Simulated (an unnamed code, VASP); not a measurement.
**One calculation of PbO, two programs**

```xyz
4
Lattice="3.9934 0.0000 0.0000 0.0000 4.1183 0.0000 0.0000 0.0000 5.6361" Properties=species:S:1:pos:R:3 pbc="T T T"
Pb    0.0000    0.0000    1.6278
Pb    1.9967    2.0592    4.0083
O     0.0000    2.0592    2.7842
O     1.9967    0.0000    2.8519
```

Change from the starting cell: ordered vacancies on the anion sites of rutile (Pmn2_1, No. 31).

Alike in both runs: functional PBE; k mesh 8 × 6 × 6; occupations gaussian, width 0.02 eV; no spin polarisation.

The unnamed code relaxed the structure, and its values are those at the end. VASP's run is a single point on that final structure, the one shown.

|  | VASP | unnamed code |
| --- | --- | --- |
| version | VASP 6.6.1 | unnamed code |
| potentials or method | VASP PAW PBE potentials, release 64 (Pb_d, O) | scalar-relativistic, plane waves, PAW |
| plane-wave cutoff (eV) | 520 | 420 |
| valence electrons in the cell | 40 | 40 |

|  | VASP | unnamed code | unnamed code less VASP |
| --- | --- | --- | --- |
| gap on the k mesh at the Fermi level (eV) | 1.81 | 1.83 | +0.021 |
| least direct gap on the mesh (eV) | 1.90 | 1.91 | +0.011 |
| pressure (GPa) | 0.0 | 0.0 | -0.05 |
| rms of the force components (eV/Å) | 0.015 | 0.000 | -0.0146 |

Neither program's run includes spin-orbit coupling.

Run times:

- unnamed code: 5.5 min of wall time on 1 thread of an Intel Xeon at 2.5 GHz (Skylake/Cascade Lake), started by `dft run input.yaml --threads 1 --pin off --max-ram 2560MiB --backend cpu --events-out ev --progress --plain --runs-dir out`.

Each time is that of a single run on a host shared with other jobs, which can slow it. The unnamed code's time covers its whole relaxation, of 14 steps. The unnamed code was a development build. These times show the scale of the cost.
